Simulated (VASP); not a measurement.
A run of VASP 6.6.1 is set up as follows.

Contents of POSCAR:

```
Mg2Si
1.0
   12.6494980000      0.0000000000      0.0000000000
    0.0000000000     12.6494980000      0.0000000000
    0.0000000000      0.0000000000     12.6494980000
Mg Si
64 32
Direct
    0.3750000000      0.1250000000      0.1250000000
    0.3750000000      0.1250000000      0.6250000000
    0.3750000000      0.6250000000      0.1250000000
    0.3750000000      0.6250000000      0.6250000000
    0.8750000000      0.1250000000      0.1250000000
    0.8750000000      0.1250000000      0.6250000000
    0.8750000000      0.6250000000      0.1250000000
    0.8750000000      0.6250000000      0.6250000000
    0.1250000000      0.3750000000      0.1250000000
    0.1250000000      0.3750000000      0.6250000000
    0.1250000000      0.8750000000      0.1250000000
    0.1250000000      0.8750000000      0.6250000000
    0.6250000000      0.3750000000      0.1250000000
    0.6250000000      0.3750000000      0.6250000000
    0.6250000000      0.8750000000      0.1250000000
    0.6250000000      0.8750000000      0.6250000000
    0.1250000000      0.1250000000      0.3750000000
    0.1250000000      0.1250000000      0.8750000000
    0.1250000000      0.6250000000      0.3750000000
    0.1250000000      0.6250000000      0.8750000000
    0.6250000000      0.1250000000      0.3750000000
    0.6250000000      0.1250000000      0.8750000000
    0.6250000000      0.6250000000      0.3750000000
    0.6250000000      0.6250000000      0.8750000000
    0.1250000000      0.1250000000      0.1250000000
    0.1250000000      0.1250000000      0.6250000000
    0.1250000000      0.6250000000      0.1250000000
    0.1250000000      0.6250000000      0.6250000000
    0.6250000000      0.1250000000      0.1250000000
    0.6250000000      0.1250000000      0.6250000000
    0.6250000000      0.6250000000      0.1250000000
    0.6250000000      0.6250000000      0.6250000000
    0.3750000000      0.3750000000      0.3750000000
    0.3750000000      0.3750000000      0.8750000000
    0.3750000000      0.8750000000      0.3750000000
    0.3750000000      0.8750000000      0.8750000000
    0.8750000000      0.3750000000      0.3750000000
    0.8750000000      0.3750000000      0.8750000000
    0.8750000000      0.8750000000      0.3750000000
    0.8750000000      0.8750000000      0.8750000000
    0.3750000000      0.3750000000      0.1250000000
    0.3750000000      0.3750000000      0.6250000000
    0.3750000000      0.8750000000      0.1250000000
    0.3750000000      0.8750000000      0.6250000000
    0.8750000000      0.3750000000      0.1250000000
    0.8750000000      0.3750000000      0.6250000000
    0.8750000000      0.8750000000      0.1250000000
    0.8750000000      0.8750000000      0.6250000000
    0.3750000000      0.1250000000      0.3750000000
    0.3750000000      0.1250000000      0.8750000000
    0.3750000000      0.6250000000      0.3750000000
    0.3750000000      0.6250000000      0.8750000000
    0.8750000000      0.1250000000      0.3750000000
    0.8750000000      0.1250000000      0.8750000000
    0.8750000000      0.6250000000      0.3750000000
    0.8750000000      0.6250000000      0.8750000000
    0.1250000000      0.3750000000      0.3750000000
    0.1250000000      0.3750000000      0.8750000000
    0.1250000000      0.8750000000      0.3750000000
    0.1250000000      0.8750000000      0.8750000000
    0.6250000000      0.3750000000      0.3750000000
    0.6250000000      0.3750000000      0.8750000000
    0.6250000000      0.8750000000      0.3750000000
    0.6250000000      0.8750000000      0.8750000000
    0.0000000000      0.0000000000      0.0000000000
    0.0000000000      0.0000000000      0.5000000000
    0.0000000000      0.5000000000      0.0000000000
    0.0000000000      0.5000000000      0.5000000000
    0.5000000000      0.0000000000      0.0000000000
    0.5000000000      0.0000000000      0.5000000000
    0.5000000000      0.5000000000      0.0000000000
    0.5000000000      0.5000000000      0.5000000000
    0.2500000000      0.2500000000      0.0000000000
    0.2500000000      0.2500000000      0.5000000000
    0.2500000000      0.7500000000      0.0000000000
    0.2500000000      0.7500000000      0.5000000000
    0.7500000000      0.2500000000      0.0000000000
    0.7500000000      0.2500000000      0.5000000000
    0.7500000000      0.7500000000      0.0000000000
    0.7500000000      0.7500000000      0.5000000000
    0.2500000000      0.0000000000      0.2500000000
    0.2500000000      0.0000000000      0.7500000000
    0.2500000000      0.5000000000      0.2500000000
    0.2500000000      0.5000000000      0.7500000000
    0.7500000000      0.0000000000      0.2500000000
    0.7500000000      0.0000000000      0.7500000000
    0.7500000000      0.5000000000      0.2500000000
    0.7500000000      0.5000000000      0.7500000000
    0.0000000000      0.2500000000      0.2500000000
    0.0000000000      0.2500000000      0.7500000000
    0.0000000000      0.7500000000      0.2500000000
    0.0000000000      0.7500000000      0.7500000000
    0.5000000000      0.2500000000      0.2500000000
    0.5000000000      0.2500000000      0.7500000000
    0.5000000000      0.7500000000      0.2500000000
    0.5000000000      0.7500000000      0.7500000000
```

INCAR.step1

```
SYSTEM = Mg2Si
ALGO = Normal
EDIFF = 1E-5
ENCUT = 520
GGA = PE
GGA_COMPAT = .False.
ISIF = 2
ISMEAR = -1
LASPH = .True.
LCHARG = .False.
LREAL = Auto
LWAVE = .True.
NBANDS = 182
NCORE = 4
NELM = 120
PREC = Accurate
SIGMA = 0.05
```

The input INCAR.step2:

```
SYSTEM = Mg2Si
ALGO = Normal
EDIFF = 1E-6
ENCUT = 520
GGA = PE
GGA_COMPAT = .False.
HFSCREEN = 0.2079
ISIF = 2
ISMEAR = -1
ISTART = 1
LASPH = .True.
LCHARG = .False.
LHFCALC = .True.
LREAL = Auto
LWAVE = .False.
NBANDS = 182
NCORE = 4
NELM = 120
PREC = Accurate
PRECFOCK = Fast
SIGMA = 0.05
```

The input KPOINTS:

```
k-points
0
Gamma
  1 1 1
  0 0 0
```

Potentials or basis: VASP PAW PBE potentials, release 64 (Mg, Si).

Run with:

```console
$ cat potpaw_PBE.64/Mg/POTCAR potpaw_PBE.64/Si/POTCAR > POTCAR
$ cp INCAR.step1 INCAR
$ mpirun -np 4 vasp_gam > vasp.out
$ cp INCAR.step2 INCAR
$ mpirun -np 4 vasp_gam > vasp.out
```

(1) Estimate the pressure.

Answers

(1) 0.1 GPa.

Caveat: the k points lie up to 0.50 Å⁻¹ apart; the PAW data sets were made with another functional, which shifts forces and pressure a little.

Run time: the HSE06 single point behind this (96 atoms in its input) took 10 min of wall time on 4 MPI ranks of AMD EPYC 7R13 (Zen 3). The host was shared with other jobs, which can slow a run.
